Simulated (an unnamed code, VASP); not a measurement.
## AlNi in VASP and in the unnamed code

The input INCAR:

```
SYSTEM = AlNi
PREC = Accurate ; ENCUT = 520
EDIFF = 1E-6 ; ISMEAR = 0
SIGMA = 0.15 ; LREAL = .False.
LASPH = .True. ; NELM = 100
ALGO = Fast ; ISIF = 2
LWAVE = .False. ; LCHARG = .False.
GGA = PE ; NBANDS = 28
```

Contents of KPOINTS:

```
Automatic mesh
0
Gamma
  15 15 5
  0 0 0
```

POSCAR

```
AlNi
1.0
    0.0000000000     -2.8927237813      0.0000000000
    0.0000000000      0.0000000000     -2.8927237813
    9.8781713440     -0.7231809453     -0.7231809453
Al Ni
3 3
Direct
    0.8352774952     -0.1647225048      0.6588900194
    0.9816974995     -0.0183025005      0.0732100022
    0.9084874973     -0.0915125027      0.3660500108
    0.2986724941      0.2986724941      0.8053100237
    0.4450924984      0.4450924984      0.2196300065
    0.3718824962      0.3718824962      0.5124700151
```

Input for the unnamed code:

```yaml
crystal:
  lattice:
    - [0.0, -2.8927237813, 0.0]
    - [0.0, 0.0, -2.8927237813]
    - [9.878171344, -0.7231809453, -0.7231809453]
  atoms:
    - { symbol: Al, position: [0.8352774952, -0.1647225048, 0.6588900194] }
    - { symbol: Al, position: [0.9816974995, -0.0183025005, 0.0732100022] }
    - { symbol: Al, position: [0.9084874973, -0.0915125027, 0.3660500108] }
    - { symbol: Ni, position: [0.2986724941, 0.2986724941, 0.8053100237] }
    - { symbol: Ni, position: [0.4450924984, 0.4450924984, 0.2196300065] }
    - { symbol: Ni, position: [0.3718824962, 0.3718824962, 0.5124700151] }
basis:
  ecutwfc: 520.0
kpoints:
  mp_grid: { grid: [15, 15, 5] }
hamiltonian:
  xc: pbe
  pseudopotentials: { kind: paw, paw: { folder: soft_1 } }
scf:
  occupations: { method: gaussian, width: 0.15 }
output:
  forces: true
  stress: true
  eigenvalues: true
```

Alike in both runs: task single point; functional PBE; k mesh 15 × 15 × 5; occupations gaussian, width 0.15 eV; no spin polarisation.

|  | VASP | unnamed code |
| --- | --- | --- |
| version | VASP 6.6.1 | unnamed code |
| potentials or method | VASP PAW PBE potentials, release 64 (Al, Ni) | scalar-relativistic, plane waves, PAW |
| plane-wave cutoff (eV) | 520 | 520 |
| valence electrons in the cell | 39 | 63 |

VASP gave:

* gap on the k mesh at the Fermi level (eV): none
* pressure (GPa): -5.8
* traceless stress, the component that is largest in VASP (GPa): -1.48
* rms of the force components (eV/Å): 0.309

Q: Estimate the unnamed code's values.

A: gap on the k mesh at the Fermi level (eV): none; pressure (GPa): -5.9; traceless stress, the component that is largest in VASP (GPa): -1.47; rms of the force components (eV/Å): 0.311.

Atom by atom the forces differ by 0.004 eV/Å (rms over components). A gap of «none» marks a metal or a gap that the smearing closes. With one functional, cell and mesh, what is left measures potentials, basis and numerics. VASP's potentials hold 39 valence electrons a cell and the unnamed code's 63, so a difference there can come from the potentials and not from the codes.

How long it took:

- unnamed code: 25 s of wall time on 4 threads of an Intel Xeon Gold 6455B (Sapphire Rapids), started by `dft run input.yaml --threads 4 --pin off --max-ram 8192MiB --backend cpu --events-out ev --progress --plain --runs-dir out`.

Each time is that of a single run on a host shared with other jobs, which can slow it. A time includes anything else that the run computed. The unnamed code was a development build.
